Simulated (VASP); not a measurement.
# Be (Im-3m) in VASP: single point with LDA

Aim: the single point of Be with LDA.

Everything below comes from runs of VASP 6.6.1. Logs are shortened: lines on timing, memory, paths and dates and some standing lists are left out, and cuts for length are marked.

### Step 1. The cell of the first run

It takes space group Im-3m (No. 229, cubic). Conventional cell: a = 2.462 Å, b = 2.462 Å, c = 2.462 Å, α = 90.00°, β = 90.00°, γ = 90.00°. Within 2.8 Å of Be (site symmetry m-3m) lie 14 Be at 2.13 to 2.46 Å.

This isn't the form of Be at room conditions, which is hcp.

### Step 2. Single point, LDA

INCAR reads:

```
SYSTEM = Be
  PREC = Accurate
  ENCUT = 600
  EDIFF = 1E-6
  ISMEAR = 1
  SIGMA = 0.05
  LREAL = .FALSE.
  LASPH = .TRUE.
  NELM = 120
  ALGO = Normal
  ISIF = 2
  LWAVE = .FALSE.
  LCHARG = .FALSE.
  NBANDS = 7
  GGA_COMPAT = .FALSE.
```

KPOINTS reads:

```
regular mesh
0
G
  26 26 26
  0 0 0
```

POSCAR reads:

```
Be
1.0
    1.2307970512      1.2307970512      1.2307970512
   -1.2307970512      1.2307970512      1.2307970512
   -1.2307970512     -1.2307970512      1.2307970512
Be
1
Direct
    0.0000000000      0.0000000000      0.0000000000
```

Potentials or basis: VASP PAW LDA potentials, release 64 (Be).

Started as:

```console
> cat potpaw_LDA.64/Be/POTCAR > POTCAR
> mpirun -np 1 vasp_std > vasp.out
```

OUTCAR:

```text
SYSTEM = Be
   PREC = Accurate
   ENCUT = 600
   EDIFF = 1E-6
   ISMEAR = 1
   LREAL = .FALSE.
   LASPH = .TRUE.
   NELM = 120
   ISIF = 2

 ion  position               nearest neighbor table
   1  0.000  0.000  0.000-

  LATTYP: Found a body centered cubic cell.
 ALAT       =     2.4615941024

  Lattice vectors:

 A1 = (   1.2307970512,  -1.2307970512,  -1.2307970512)
 A2 = (   1.2307970512,   1.2307970512,   1.2307970512)
 A3 = (  -1.2307970512,  -1.2307970512,   1.2307970512)

Analysis of symmetry for initial positions (statically):
=====================================================================
 Subroutine PRICEL returns:
 Original cell was already a primitive cell.

 Routine SETGRP: Setting up the symmetry group for a
 body centered cubic supercell.

 Subroutine GETGRP returns: Found 48 space group operations
 (whereof 48 operations were pure point group operations)
 out of a pool of 48 trial point group operations.

The static configuration has the point symmetry O_h .

Analysis of symmetry for dynamics (positions and initial velocities):
=====================================================================
 Subroutine PRICEL returns:
 Original cell was already a primitive cell.

 Routine SETGRP: Setting up the symmetry group for a
 body centered cubic supercell.

 Subroutine GETGRP returns: Found 48 space group operations
 (whereof 48 operations were pure point group operations)
 out of a pool of 48 trial point group operations.

The dynamic configuration has the point symmetry O_h .

 Subroutine INISYM returns: Found 48 space group operations
 (whereof 48 operations are pure point group operations),
 and found     1 'primitive' translations

----------------------------------------------------------------------------------------

                                     Primitive cell

  volume of cell :       7.4579

  direct lattice vectors                    reciprocal lattice vectors
     1.230797051  1.230797051  1.230797051     0.406240817  0.000000000  0.406240817
    -1.230797051  1.230797051  1.230797051    -0.406240817  0.406240817  0.000000000
    -1.230797051 -1.230797051  1.230797051     0.000000000 -0.406240817  0.406240817

  length of vectors
     2.131803026  2.131803026  2.131803026     0.574511273  0.574511273  0.574511273

  position of ions in fractional coordinates (direct lattice)
     0.000000000  0.000000000  0.000000000

  ion indices of the primitive-cell ions
   primitive index   ion index
                 1           1

----------------------------------------------------------------------------------------

 KPOINTS: regular mesh

Automatic generation of k-mesh.
 Grid dimensions read from file:
 generate k-points for:   26   26   26

 Generating k-lattice:

  Cartesian coordinates                     Fractional coordinates (reciprocal lattice)
     0.015624647  0.000000000  0.015624647     0.038461538  0.000000000  0.000000000
    -0.015624647  0.015624647  0.000000000     0.000000000  0.038461538  0.000000000
     0.000000000 -0.015624647  0.015624647     0.000000000  0.000000000  0.038461538

  Length of vectors
     0.022096587  0.022096587  0.022096587

  Shift w.r.t. Gamma in fractional coordinates (k-lattice)
     0.000000000  0.000000000  0.000000000

 Subroutine IBZKPT returns following result:
 ===========================================

 Found    511 irreducible k-points:

 Following reciprocal coordinates:
            Coordinates               Weight
  0.000000  0.000000  0.000000      1.000000
  0.038462  0.000000  0.000000     12.000000
  0.076923  0.000000  0.000000     12.000000
  0.115385  0.000000  0.000000     12.000000
  0.153846  0.000000  0.000000     12.000000
  0.192308  0.000000  0.000000     12.000000
[... 16 lines left out ...]
  0.384615  0.038462 -0.000000     48.000000
  0.423077  0.038462  0.000000     48.000000
 [... further k-points ...]
   k-points           NKPTS =    511   k-points in BZ     NKDIM =    511   number of bands    NBANDS=      7
   number of dos      NEDOS =    301   number of ions     NIONS =      1
   total plane-waves  NPLWV =   5832
   dimension x,y,z NGX =    18 NGY =   18 NGZ =   18
   dimension x,y,z NGXF=    36 NGYF=   36 NGZF=   36
   ions per type =               1
   NGX,Y,Z   is equivalent  to a cutoff of  14.04, 14.04, 14.04 a.u.
   NGXF,Y,Z  is equivalent  to a cutoff of  28.07, 28.07, 28.07 a.u.
 SYSTEM =  Be
   PREC   = accura    normal or accurate (medium, high low for compatibility)
   ISTART =      0    job   : 0-new  1-cont  2-samecut
   ICHARG =      2    charge: 1-file 2-atom 10-const
   ISPIN  =      1    spin polarized calculation?
   LNONCOLLINEAR =      F non collinear calculations
   LSORBIT =      F    spin-orbit coupling
   LASPH  =      T    aspherical Exc in radial PAW
   ENCUT  =  600.0 eV  44.10 Ry    6.64 a.u.   4.26  4.26  4.26*2*pi/ulx,y,z
   NELM   =    120;   NELMIN=  2; NELMDL= -5     # of ELM steps
   EDIFF  = 0.1E-05   stopping-criterion for ELM
   LREAL  =      F    real-space projection
   EDIFFG = 0.1E-04   stopping-criterion for IOM
   NSW    =      0    number of steps for IOM
   IBRION =     -1    ionic relax: 0-MD 1-quasi-New 2-CG
   NFREE  =      0    steps in history (QN), initial steepest desc. (CG)
   ISIF   =      2    stress and relaxation
   ISYM   =      2    0-nonsym 1-usesym 2-fastsym
   POTIM  = 0.5000    time-step for ionic-motion
   TEBEG  =    0.0;   TEEND  =   0.0 temperature during run
   PSTRESS=    0.0 pullay stress
   NELECT =       2.0000    total number of electrons
   NUPDOWN=      -1.0000    fix difference up-down
   EMIN   =  10.00;   EMAX   =-10.00  energy-range for DOS
   EFERMI =   0.00;   METHOD = LEGACY
   ISMEAR =     1;   SIGMA  =   0.05  broadening in eV -4-tet -1-fermi 0-gaus
   EFERMI_NEDOS =   21; number of points for ismear=-14 and -15
   IALGO  =     38    algorithm
   IMIX   =      4    mixing-type and parameters
     AMIX     =   0.40;   BMIX     =  1.00
     AMIX_MAG =   1.60;   BMIX_MAG =  1.00
  volume/ion in A,a.u.               =       7.46        50.33
  Fermi-wavevector in a.u.,A,eV,Ry     =   1.055711  1.995005 15.164043  1.114526
  Thomas-Fermi vector in A             =   2.190920
   LORBIT       =      0    0 simple, 1 ext, 2 COOP (PROOUT), +10 PAW based schemes
   GGA     = CA    functional components
   LHFCALC =     F    Hartree Fock is set to
   AEXX    =    0.0000 exact exchange contribution
   IVDW    =     0    specifies the selected vdW correction
   LEPSILON=     F    determine dielectric tensor
   LRPA    =     F    only Hartree local field effects (RPA)
 non-spin polarized calculation
 Methfessel and Paxton  Order N= 1 SIGMA  =   0.05
  energy-cutoff  :      600.00
  volume of cell :        7.46
 maximum number of plane-waves:       258
 NGX is ok and might be reduce to    18

 number of electron       2.0000000 magnetization

 Free energy of the ion-electron system (eV)
  ---------------------------------------------------
  ext. energy  EPLUGINS =         0.00000000
  ---------------------------------------------------
  free energy    TOTEN  =        -4.11492490 eV

  energy without entropy =       -4.11487950  energy(sigma->0) =       -4.11490977

 E-fermi :   8.1333     XC(G=0): -10.8213

 val. band max:        8.1292821577   @ k =  -0.3846   0.2692   0.0000
 cond. band min:       8.1784131403   @ k =  -0.3846   0.2692   0.0385
 fundamental gap:      0.0491309826
 Fermi energy:         8.1332538087

 k-point     1 :       0.0000    0.0000    0.0000
  band No.  band energies     occupation
      1      -4.2672      2.00000
      2      27.9774      0.00000
      3      27.9774      0.00000
      4      27.9774      0.00000
      5      39.9391      0.00000
      6      39.9391      0.00000
      7      39.9391      0.00000

 k-point     2 :       0.0385    0.0000    0.0000
  band No.  band energies     occupation
      1      -4.2152      2.00000
      2      27.7247      0.00000
      3      27.7576      0.00000
      4      27.9157      0.00000
      5      39.2015      0.00000
      6      39.2017      0.00000
      7      40.3005      0.00000

 k-point     3 :       0.0769    0.0000    0.0000
  band No.  band energies     occupation
      1      -4.0593      2.00000
      2      26.9466      0.00000
      3      27.1697      0.00000
      4      27.7330      0.00000
      5      37.4994      0.00000
      6      37.8348      0.00000
      7      40.9975      0.00000

 k-point     4 :       0.1154    0.0000    0.0000
  band No.  band energies     occupation
      1      -3.7992      2.00000
      2      25.6356      0.00000
      3      26.3611      0.00000
      4      27.4382      0.00000
      5      36.0789      0.00000
      6      36.4242      0.00000
      7      40.4353      0.00000

 k-point     5 :       0.1538    0.0000    0.0000
  band No.  band energies     occupation
      1      -3.4350      2.00000
      2      23.8835      0.00000
      3      25.4626      0.00000
      4      27.0496      0.00000
      5      35.0979      0.00000
      6      35.1652      0.00000
      7      40.1708      0.00000

 k-point     6 :       0.1923    0.0000    0.0000
  band No.  band energies     occupation
      1      -2.9668      2.00000
      2      21.8622      0.00000
      3      24.5608      0.00000
      4      26.5955      0.00000
      5      33.8912      0.00000
      6      34.6694      0.00000
      7      40.1922      0.00000

 k-point     7 :       0.2308    0.0000    0.0000
  band No.  band energies     occupation
      1      -2.3958      2.00000
      2      19.7320      0.00000
      3      23.7081      0.00000
      4      26.1098      0.00000
      5      32.8171      0.00000
      6      34.4677      0.00000
      7      40.4743      0.00000

 k-point     8 :       0.2692    0.0000    0.0000
  band No.  band energies     occupation
      1      -1.7247      2.00000
      2      17.6025      0.00000
      3      22.9355      0.00000
      4      25.6261      0.00000
      5      31.8814      0.00000
      6      34.4666      0.00000
      7      40.9854      0.00000

 k-point     9 :       0.3077    0.0000    0.0000
  band No.  band energies     occupation
      1      -0.9597      2.00000
      2      15.5442      0.00000
      3      22.2625      0.00000
      4      25.1739      0.00000
      5      31.0872      0.00000
      6      34.6007      0.00000
      7      41.6912      0.00000

 k-point    10 :       0.3462    0.0000    0.0000
  band No.  band energies     occupation
      1      -0.1140      2.00000
      2      13.6080      0.00000
      3      21.7006      0.00000
      4      24.7766      0.00000
      5      30.4359      0.00000
      6      34.8178      0.00000
      7      42.5525      0.00000

 k-point    11 :       0.3846    0.0000    0.0000
  band No.  band energies     occupation
      1       0.7840      2.00000
      2      11.8449      0.00000
      3      21.2577      0.00000
      4      24.4518      0.00000
      5      29.9287      0.00000
      6      35.0685      0.00000
      7      43.5161      0.00000
[... 51 lines left out ...]
 k-point    17 :       0.1538    0.0385    0.0000
  band No.  band energies     occupation
      1      -3.5910      2.00000
      2      24.7848      0.00000
      3      25.7283      0.00000
      4      27.0483      0.00000
      5      35.4607      0.00000
      6      35.7861      0.00000
      7      40.2045      0.00000

 k-point    18 :       0.1923    0.0385   -0.0000
  band No.  band energies     occupation
      1      -3.1746      2.00000
      2      22.8995      0.00000
      3      24.8094      0.00000
      4      26.5787      0.00000
      5      34.6641      0.00000
      6      34.8291      0.00000
      7      40.1591      0.00000

 k-point    19 :       0.2308    0.0385    0.0000
  band No.  band energies     occupation
      1      -2.6545      2.00000
      2      20.8136      0.00000
      3      23.9324      0.00000
      4      26.0596      0.00000
      5      33.6593      0.00000
      6      34.5091      0.00000
      7      40.3377      0.00000

 k-point    20 :       0.2692    0.0385   -0.0000
  band No.  band energies     occupation
      1      -2.0326      2.00000
      2      18.6751      0.00000
      3      23.1259      0.00000
      4      25.5286      0.00000
      5      32.7529      0.00000
      6      34.4320      0.00000
      7      40.7442      0.00000

 k-point    21 :       0.3077    0.0385    0.0000
  band No.  band energies     occupation
      1      -1.3129      2.00000
      2      16.5748      0.00000
      3      22.4106      0.00000
      4      25.0200      0.00000
      5      31.9617      0.00000
      6      34.5190      0.00000
      7      41.3546      0.00000

 k-point    22 :       0.3462    0.0385    0.0000
  band No.  band energies     occupation
      1      -0.5043      2.00000
      2      14.5715      0.00000
      3      21.8001      0.00000
      4      24.5617      0.00000
      5      31.2939      0.00000
      6      34.7147      0.00000
      7      42.1355      0.00000

 k-point    23 :       0.3846    0.0385   -0.0000
  band No.  band energies     occupation
      1       0.3742      2.00000
      2      12.7136      0.00000
      3      21.3035      0.00000
      4      24.1743      0.00000
      5      30.7546      0.00000
      6      34.9694      0.00000
      7      43.0449      0.00000

 k-point    24 :       0.4231    0.0385    0.0000
  band No.  band energies     occupation
      1       1.2805      2.00000
      2      11.0609      0.00000
      3      20.9268      0.00000
      4      23.8726      0.00000
      5      30.3476      0.00000
      6      35.2322      0.00000
      7      44.0200      0.00000

 [... further k-points ...]
[... 5 lines left out ...]
  --------------------------------------------------------------------------------------
  -------------------------------------------------------------------------------------
  Total        0.0198029      0.0198029      0.0198029      0.0000000      0.0000000      0.0000000
  in kB        4.2542228      4.2542228      4.2542228      0.0000000      0.0000000      0.0000000
  external PRESSURE =       4.2542228 kB  Pullay stress =       0.0000000 kB

 VOLUME and BASIS-vectors are now :
 -----------------------------------------------------------------------------
  energy-cutoff  :      600.00
  volume of cell :        7.46
      direct lattice vectors                 reciprocal lattice vectors
     1.230797051  1.230797051  1.230797051     0.406240817  0.000000000  0.406240817
    -1.230797051  1.230797051  1.230797051    -0.406240817  0.406240817  0.000000000
    -1.230797051 -1.230797051  1.230797051     0.000000000 -0.406240817  0.406240817

 POSITION                                       TOTAL-FORCE (eV/Angst)
 -----------------------------------------------------------------------------------
      0.00000      0.00000      0.00000         0.000000     -0.000000      0.000000
 -----------------------------------------------------------------------------------
    total drift:                               -0.000000      0.000000      0.000000

  FREE ENERGIE OF THE ION-ELECTRON SYSTEM (eV)
  ---------------------------------------------------
  free  energy   TOTEN  =        -4.1149249036 eV

  energy  without entropy=       -4.1148794950  energy(sigma->0) =       -4.11490977
```

Wall time 22 s (1 thread of Intel Xeon 8481C, shared host); peak memory 0.13 GiB.

What came out:

| Item | Value |
| --- | --- |
| Free energy | -4.1149 eV |
| Pressure | 0.4 GPa |
| Band gap on the k mesh | zero (bands 1 and 2 overlap by 5.43 eV) |

Levels at points of the mesh, in eV from the Fermi level:
| k point | band 1 | band 2 | band 3 | band 4 | band 5 |
| --- | --- | --- | --- | --- | --- |
| (0.00, 0.00, 0.00) | -12.40 | 19.84 | 19.84 | 19.84 | 31.81 |
| (0.50, 0.00, 0.00) | -5.43 | 0.66 | 12.55 | 15.88 | 21.14 |
| (0.50, 0.50, 0.50) | 4.03 | 4.03 | 4.03 | 10.20 | 10.20 |

The gap in the log of VASP goes by the Fermi energy; the results here count the filled bands.